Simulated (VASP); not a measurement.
## BeCd3S4: single point with PBE

Crystal: BeCd3S4.

```xyz
8
Lattice="5.3767 0.0000 0.0000 0.0000 5.3767 0.0000 0.0000 0.0000 5.3809" Properties=species:S:1:pos:R:3 pbc="T T T"
Be    2.6883    2.6883    2.6905
Cd    0.0000    2.6883    2.6905
Cd    2.6883    0.0000    2.6905
Cd    2.6883    2.6883    0.0000
S     0.0000    2.6883    0.0000
S     2.6883    0.0000    0.0000
S     0.0000    0.0000    0.0000
S     0.0000    0.0000    2.6905
```

The cell was generated, and may not be a known phase.

| Quantity | Value |
| --- | --- |
| Program | VASP 6.6.1 |
| Task | single point |
| Functional | PBE |
| Potentials or basis | VASP PAW PBE potentials, release 64 (Be, Cd, S) |
| Cutoff | 600 eV |
| k mesh | 2 × 2 × 2 |
| Occupations | gaussian, width 0.15 eV |
| Spin | no spin polarisation |

```json
{"Pressure": "0.1 GPa", "Band gap on the k mesh": "zero (bands 31 and 32 overlap by 0.78 eV)"}
```

Stress tensor (GPa, compression positive):
```
 0.11  0.00  0.00
 0.00  0.11  0.00
 0.00  0.00 -0.01
```

Levels at points of the mesh, in eV from the Fermi level:
```
           k point  band 29  band 30  band 31  band 32  band 33  band 34
(0.00, 0.00, 0.00)    -2.76    -0.10    -0.09     0.99     0.99     1.00
(0.50, 0.00, 0.00)    -1.46    -1.33     0.17     0.55     0.55     3.13
(0.50, 0.50, 0.00)    -1.14    -1.14    -0.75    -0.07     1.39     1.39
(0.00, 0.00, 0.50)    -1.47    -1.33     0.17     0.55     0.55     3.15
(0.50, 0.00, 0.50)    -1.15    -1.14    -0.76    -0.07     1.38     1.39
(0.50, 0.50, 0.50)    -0.72    -0.61    -0.61    -0.60     2.17     2.17
```

It took 42 s on 1 thread of Intel Xeon 8481C, on a shared host, peak memory 0.33 GiB.

Caveat: the k points lie up to 0.58 Å⁻¹ apart, too coarse for converged energies and pressures of a metal; semilocal functionals underestimate gaps, and a narrow one can read as zero.
